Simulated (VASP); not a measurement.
**FeO (rocksalt type): electric field gradients with PBE**

The system is FeO (rocksalt type).

```
CELL_PARAMETERS angstrom
0.00000 2.19722 2.19722
2.19722 0.00000 2.19722
2.19722 2.19722 0.00000
ATOMIC_POSITIONS crystal
Fe 0.00000 0.00000 0.00000
O 0.50000 0.50000 0.50000
```

This cell differs from its parent crystal: volume scaled by 1.06.

```
Program                : VASP 6.6.1
Task                   : electric field gradients
Functional             : PBE
Potentials or basis    : VASP PAW PBE potentials, release 64 (Fe, O)
Cutoff                 : 520 eV
k mesh                 : 16 × 16 × 16
Occupations            : fermi-dirac, width 0.08 eV
Spin                   : collinear spin, ferromagnetic start
Starting moments       : [3.0, 0.0] μB
Dipole correction      : no
Further INCAR settings : ALGO = Normal; EDIFF = 1e-08; NBANDS = 18
```

```
Pressure                                              : -9.4 GPa
Band gap on the k mesh                                : zero (filled and empty bands overlap)
Net moment                                            : 4.00 μB per cell
Site moments                                          : Fe +3.63; O +0.29 μB
Valence electrons inside the program's atomic spheres : Fe 6.64; O 4.96
```

Levels at points of the mesh, in eV from the Fermi level:
Spin up:
```
           k point  band 7  band 8  band 9  band 10  band 11  band 12
(0.00, 0.00, 0.00)   -3.58   -3.58   -3.58    -0.20    15.27    16.58
(0.50, 0.00, 0.00)   -2.54   -0.50   -0.50     3.95     7.93    12.14
(0.50, 0.50, 0.00)   -2.92   -2.84   -2.84     4.88     8.38    10.49
```
Spin down:
```csv
k point,band 3,band 4,band 5,band 6,band 7,band 8
"(0.00, 0.00, 0.00)",-3.05,-3.05,-0.65,-0.65,-0.65,0.23
"(0.50, 0.00, 0.00)",-4.80,-4.80,0.37,0.37,0.55,2.59
"(0.50, 0.50, 0.00)",-4.16,-4.16,-1.89,0.68,0.68,0.72
```

Wall time 2.1 min on 1 thread of AMD EPYC 7R13 Processor (Zen 3), with other jobs on the host, peak memory 0.18 GiB.

Caveat: without QUAD_EFG the Cq values of the log hold for a quadrupole moment of 1 mb, not for the nuclei; a cell with one magnetic atom can't hold antiferromagnetic order, which such compounds often take; semilocal functionals often make such compounds metallic where correlation or magnetic order opens a gap, which also shifts bond lengths.
